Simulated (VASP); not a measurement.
# CsB5 (P6/mmm) in VASP: single point with PBE

Aim: the single point of CsB5 with PBE.

Program: VASP 6.6.1. These are calculated values, not measurements. Logs are shortened: lines on timing, memory, paths and dates and some standing lists are left out, and cuts for length are marked.

**1. The cell of the first run**

Symmetry: P6/mmm, No. 191, hexagonal system. Conventional cell: a = 5.127 Å, b = 5.127 Å, c = 2.902 Å, α = 90.00°, β = 90.00°, γ = 120.00°. Within 3.8 Å of Cs (site symmetry 6/mmm) lie 2 Cs at 2.90 Å and 18 B at 2.95 to 2.96 Å. B (site symmetry mmm) has 8 B at 2.07 to 2.56 Å within 2.7 Å. Within 2.7 Å of B (site symmetry -6m2) lie 6 B at 2.07 Å.

The cell was generated, and may not be a known phase.

**2. Single point, PBE**

INCAR

```
SYSTEM = CsB5
ALGO = Normal ; EDIFF = 1E-6
ENCUT = 500 ; GGA = PE
GGA_COMPAT = .False. ; ISIF = 2
ISMEAR = 0 ; LASPH = .True.
LCHARG = .False. ; LREAL = .False.
LWAVE = .False. ; NBANDS = 21
NELM = 120 ; PREC = Accurate
SIGMA = 0.1
```

KPOINTS

```
k-points
0
Gamma
  6 6 6
  0 0 0
```

POSCAR

```
CsB5
1.0
    5.1267238846      0.0000000000      0.0000000000
   -2.5633619423      4.4398731222      0.0000000000
    0.0000000000      0.0000000000      2.9020838857
Cs B
1 5
Direct
    0.0000000000      0.0000000000      0.0000000000
    0.5000000000      0.0000000000      0.5000000000
    0.5000000000      0.5000000000      0.5000000000
    0.0000000000      0.5000000000      0.5000000000
    0.3333333333      0.6666666667      0.0000000000
    0.6666666667      0.3333333333      0.0000000000
```

Potentials or basis: VASP PAW PBE potentials, release 64 (Cs_sv, B).

On the command line:

```sh
$ cat potpaw_PBE.64/Cs_sv/POTCAR potpaw_PBE.64/B/POTCAR > POTCAR
$ mpirun -np 1 vasp_std > vasp.out
```

OUTCAR:

```text
SYSTEM = CsB5
   EDIFF = 1E-6
   ENCUT = 500
   GGA = PE
   ISIF = 2
   ISMEAR = 0
   LASPH = .True.
   LREAL = .False.
   NELM = 120
   PREC = Accurate

 ion  position               nearest neighbor table
   1  0.000  0.000  0.000-
   2  0.500  0.000  0.500-   5 2.07   6 2.07   5 2.07   6 2.07
   3  0.500  0.500  0.500-   5 2.07   6 2.07   5 2.07   6 2.07
   4  0.000  0.500  0.500-   5 2.07   6 2.07   5 2.07   6 2.07
   5  0.333  0.667  0.000-   2 2.07   2 2.07   4 2.07   4 2.07   3 2.07   3 2.07
   6  0.667  0.333  0.000-   2 2.07   2 2.07   4 2.07   4 2.07   3 2.07   3 2.07

  LATTYP: Found a hexagonal cell.
 ALAT       =     5.1267238846
 C/A-ratio  =     0.5660698627

  Lattice vectors:

 A1 = (   5.1267238846,   0.0000000000,   0.0000000000)
 A2 = (  -2.5633619423,   4.4398731222,   0.0000000000)
 A3 = (   0.0000000000,   0.0000000000,   2.9020838857)

Analysis of symmetry for initial positions (statically):
=====================================================================
 Subroutine PRICEL returns:
 Original cell was already a primitive cell.

 Routine SETGRP: Setting up the symmetry group for a
 hexagonal supercell.

 Subroutine GETGRP returns: Found 24 space group operations
 (whereof 24 operations were pure point group operations)
 out of a pool of 24 trial point group operations.

The static configuration has the point symmetry D_6h.

Analysis of symmetry for dynamics (positions and initial velocities):
=====================================================================
 Subroutine PRICEL returns:
 Original cell was already a primitive cell.

 Routine SETGRP: Setting up the symmetry group for a
 hexagonal supercell.

 Subroutine GETGRP returns: Found 24 space group operations
 (whereof 24 operations were pure point group operations)
 out of a pool of 24 trial point group operations.

The dynamic configuration has the point symmetry D_6h.

 Subroutine INISYM returns: Found 24 space group operations
 (whereof 24 operations are pure point group operations),
 and found     1 'primitive' translations

----------------------------------------------------------------------------------------

                                     Primitive cell

  volume of cell :      66.0572

  direct lattice vectors                    reciprocal lattice vectors
     5.126723885  0.000000000  0.000000000     0.195056341  0.112615831  0.000000000
[... 97 lines left out ...]
   NSW    =      0    number of steps for IOM
   IBRION =     -1    ionic relax: 0-MD 1-quasi-New 2-CG
   NFREE  =      0    steps in history (QN), initial steepest desc. (CG)
   ISIF   =      2    stress and relaxation
   ISYM   =      2    0-nonsym 1-usesym 2-fastsym
   POTIM  = 0.5000    time-step for ionic-motion
   TEBEG  =    0.0;   TEEND  =   0.0 temperature during run
   PSTRESS=    0.0 pullay stress
   NELECT =      24.0000    total number of electrons
   NUPDOWN=      -1.0000    fix difference up-down
   EMIN   =  10.00;   EMAX   =-10.00  energy-range for DOS
   EFERMI =   0.00;   METHOD = LEGACY
   ISMEAR =     0;   SIGMA  =   0.10  broadening in eV -4-tet -1-fermi 0-gaus
   EFERMI_NEDOS =   21; number of points for ismear=-14 and -15
   IALGO  =     38    algorithm
   IMIX   =      4    mixing-type and parameters
     AMIX     =   0.40;   BMIX     =  1.00
     AMIX_MAG =   1.60;   BMIX_MAG =  1.00
  volume/ion in A,a.u.               =      11.01        74.30
  Fermi-wavevector in a.u.,A,eV,Ry     =   1.168167  2.207516 18.566716  1.364615
  Thomas-Fermi vector in A             =   2.304658
   LORBIT       =      0    0 simple, 1 ext, 2 COOP (PROOUT), +10 PAW based schemes
   GGA     = PE    functional components
   LHFCALC =     F    Hartree Fock is set to
   AEXX    =    0.0000 exact exchange contribution
   IVDW    =     0    specifies the selected vdW correction
   LEPSILON=     F    determine dielectric tensor
   LRPA    =     F    only Hartree local field effects (RPA)
 non-spin polarized calculation
 Gauss-broadening in eV      SIGMA  =   0.10
  energy-cutoff  :      500.00
  volume of cell :       66.06
 maximum number of plane-waves:      1715
 NGX is ok and might be reduce to    40
   NGX = 19   NGY = 19   NGZ = 11

 number of electron      24.0000001 magnetization

 Free energy of the ion-electron system (eV)
  ---------------------------------------------------
  ext. energy  EPLUGINS =         0.00000000
  ---------------------------------------------------
  free energy    TOTEN  =       -24.16195262 eV

  energy without entropy =      -24.15393747  energy(sigma->0) =      -24.15794504

 E-fermi :   5.5549     XC(G=0): -11.4935

 val. band max:        5.5493744185   @ k =   0.3333   0.0000   0.3333
 cond. band min:       5.6143099889   @ k =   0.3333   0.1667   0.5000
 fundamental gap:      0.0649355704
 Fermi energy:         5.5548734445

 k-point     1 :       0.0000    0.0000    0.0000
  band No.  band energies     occupation
      1     -16.4404      2.00000
      2      -6.4374      2.00000
      3      -4.2586      2.00000
      4      -4.2586      2.00000
      5      -2.8710      2.00000
      6      -1.6086      2.00000
[... 565 lines left out ...]
     20      12.5442      0.00000
     21      13.7803      0.00000

 [... further k-points ...]

------------------------ aborting loop because EDIFF is reached ----------------------------------------

  FORCE on cell =-STRESS in cart. coord.  units (eV):
  Direction    XX          YY          ZZ          XY          YZ          ZX
  --------------------------------------------------------------------------------------
  -------------------------------------------------------------------------------------
  Total        0.4145373      0.4145373      0.4390716      0.0000000     -0.0000000      0.0000000
  in kB       10.0543445     10.0543445     10.6494083      0.0000000     -0.0000000      0.0000000
  external PRESSURE =      10.2526991 kB  Pullay stress =       0.0000000 kB

 VOLUME and BASIS-vectors are now :
 -----------------------------------------------------------------------------
  energy-cutoff  :      500.00
  volume of cell :       66.06
      direct lattice vectors                 reciprocal lattice vectors
     5.126723885  0.000000000  0.000000000     0.195056341  0.112615831  0.000000000
    -2.563361942  4.439873122  0.000000000     0.000000000  0.225231661  0.000000000
     0.000000000  0.000000000  2.902083886     0.000000000  0.000000000  0.344579977

 POSITION                                       TOTAL-FORCE (eV/Angst)
 -----------------------------------------------------------------------------------
      0.00000      0.00000      0.00000         0.000000      0.000000      0.000000
      2.56336      0.00000      1.45104         0.000000      0.000000      0.000000
      1.28168      2.21994      1.45104         0.000000      0.000000      0.000000
     -1.28168      2.21994      1.45104         0.000000      0.000000      0.000000
     -0.00000      2.95992      0.00000        -0.000000      0.000000      0.000000
      2.56336      1.47996      0.00000         0.000000      0.000000      0.000000
 -----------------------------------------------------------------------------------
    total drift:                                0.000000     -0.000000     -0.000000

  FREE ENERGIE OF THE ION-ELECTRON SYSTEM (eV)
  ---------------------------------------------------
  free  energy   TOTEN  =       -24.1619526168 eV

  energy  without entropy=      -24.1539374659  energy(sigma->0) =      -24.15794504
```

OSZICAR:

```text
N       E                     dE             d eps       ncg     rms          rms(c)
DAV:   1     0.665001665784E+02    0.66500E+02   -0.10901E+04  1176   0.101E+03
DAV:   2    -0.198181145487E+02   -0.86318E+02   -0.82643E+02  1530   0.175E+02
DAV:   3    -0.245475167765E+02   -0.47294E+01   -0.46301E+01  1502   0.351E+01
DAV:   4    -0.245874403056E+02   -0.39924E-01   -0.39891E-01  1482   0.338E+00
DAV:   5    -0.245876607531E+02   -0.22045E-03   -0.22042E-03  1440   0.233E-01    0.336E+00
DAV:   6    -0.242084970652E+02    0.37916E+00   -0.73087E-01  1418   0.437E+00    0.173E+00
DAV:   7    -0.241631953267E+02    0.45302E-01   -0.26571E-01  1451   0.258E+00    0.759E-01
DAV:   8    -0.241623325659E+02    0.86276E-03   -0.27038E-02  1489   0.872E-01    0.307E-01
DAV:   9    -0.241619905327E+02    0.34203E-03   -0.12799E-03  1438   0.222E-01    0.427E-02
DAV:  10    -0.241619520473E+02    0.38485E-04   -0.23735E-04  1459   0.849E-02    0.139E-02
DAV:  11    -0.241619544412E+02   -0.23938E-05   -0.33107E-05  1421   0.334E-02    0.620E-03
DAV:  12    -0.241619524239E+02    0.20173E-05   -0.51442E-06  1407   0.123E-02    0.168E-03
DAV:  13    -0.241619526168E+02   -0.19291E-06   -0.11438E-06   898   0.553E-03
   1 F= -.24161953E+02 E0= -.24157945E+02  d E =-.801515E-02
```

It took 27 s on 1 thread of Intel Xeon (Emerald Rapids), shared host; peak memory 0.19 GiB.

Results:

```yaml
Free_energy: -24.1620 eV
Pressure: 1.0 GPa
Band_gap_on_the_k_mesh: zero (bands 12 and 13 overlap by 5.58 eV)
```

Levels at points of the mesh, in eV from the Fermi level:
```tsv
k point	band 8	band 9	band 10	band 11	band 12	band 13	band 14	band 15	band 16	band 17
(0.00, 0.00, 0.00)	-4.64	-0.60	-0.59	-0.59	3.07	3.67	4.26	4.26	4.50	4.50
(0.50, 0.00, 0.00)	-4.44	-2.21	-1.78	-0.38	0.55	0.96	2.60	3.69	3.94	4.07
(0.00, 0.00, 0.50)	-4.41	-4.41	-3.24	-2.73	-2.73	-2.51	-2.51	3.46	3.46	5.64
(0.50, 0.00, 0.50)	-4.39	-4.12	-2.75	-1.21	-0.48	0.94	1.54	1.72	1.80	2.02
```

Caveat: the k points lie up to 0.36 Å⁻¹ apart, too coarse for converged energies and pressures of a metal; spin-orbit coupling is left out, which moves the levels of the heavy elements.

The gap in the log of VASP goes by the Fermi energy; the results here count the filled bands.